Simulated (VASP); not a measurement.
**CdS: G0W0 quasiparticle levels with PBE**

The system is CdS.

```xyz
2
Lattice="0.0000 2.9392 2.9392 2.8804 0.0000 2.9392 2.8804 2.9392 0.0000" Properties=species:S:1:pos:R:3 pbc="T T T"
Cd    0.0000    0.0000    0.0000
S     1.4402    1.4696    1.4696
```

```yaml
Program: VASP 6.6.1
Task: G0W0 quasiparticle levels
Functional: PBE
Potentials_or_basis: VASP PAW PBE potentials, release 64 (Cd_GW, S_GW)
Cutoff: 500 eV
k_mesh: 4 × 4 × 4
Occupations: gaussian, width 0.01 eV
Spin: no spin polarisation
Dipole_correction: no
GW_scheme: G0W0
GW_iterations: 1
Cutoff_of_the_response_function: 150
Frequency_points: 96
Empty_bands: 207
Further_INCAR_settings: ALGO = EVGW0; EDIFF = 1e-08; NBANDS = 216
```

The quasiparticle gap is 1.91 eV. The least direct quasiparticle gap is 1.91 eV and the band gap of the starting levels on the mesh is 1.09 eV. The least direct gap of the starting levels on the mesh is 1.09 eV.

Wall time 25 min on 1 thread of Intel Xeon 8259CL (shared host), peak memory 0.7 GiB.

Caveat: the k points lie up to 0.47 Å⁻¹ apart; bands, screening cutoff and mesh are small and nothing is extrapolated, so the quasiparticle values aren't converged; the structure was generated, so it needn't be the stable form of CdS.
